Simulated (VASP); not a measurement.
Input of a VASP 6.6.1 run:

File INCAR:

```
SYSTEM = Si
ALGO     = Normal         ! electronic algorithm
EDIFF    = 1E-8           ! SCF threshold, eV
ENCUT    = 400            ! plane-wave cutoff, eV
GGA_COMPAT= .FALSE.      
ISIF     = 2              ! what is computed and relaxed
ISMEAR   = 0              ! smearing method
LASPH    = .TRUE.         ! aspherical terms in the spheres
LCHARG   = .FALSE.        ! write CHGCAR
LEFG     = .TRUE.       
LREAL    = .FALSE.        ! projectors in reciprocal space
LWAVE    = .FALSE.        ! write WAVECAR
NBANDS   = 11             ! bands
NELM     = 120            ! most SCF steps
PREC     = Accurate       ! precision mode
SIGMA    = 0.01           ! smearing width, eV
```

KPOINTS

```
k-points
0
G
  12 12 12
  0 0 0
```

File POSCAR:

```
Si
1.0
    0.0000000000      2.7155000000      2.7155000000
    2.7155000000      0.0000000000      2.7155000000
    2.7155000000      2.7155000000      0.0000000000
Si
2
Direct
    0.0000000000      0.0000000000      0.0000000000
    0.2500000000      0.2500000000      0.2500000000
```

Potentials or basis: VASP PAW LDA potentials, release 64 (Si).

The run is started by

```sh
$ cat potpaw_LDA.64/Si/POTCAR > POTCAR
$ mpirun -np 1 vasp_std > vasp.out
```

Q: What does it give for the band gap on the k mesh?

A: 0.47 eV (least direct gap 2.52 eV).

Q: Predict the pressure.

A: -1.5 GPa.

A k mesh can miss the band edges.

Time and hardware: the VASP run behind this (2 atoms in its input) needed 19 s of wall time on one MPI rank of Intel Xeon 8481C. The host was shared with other jobs, which can slow a run.
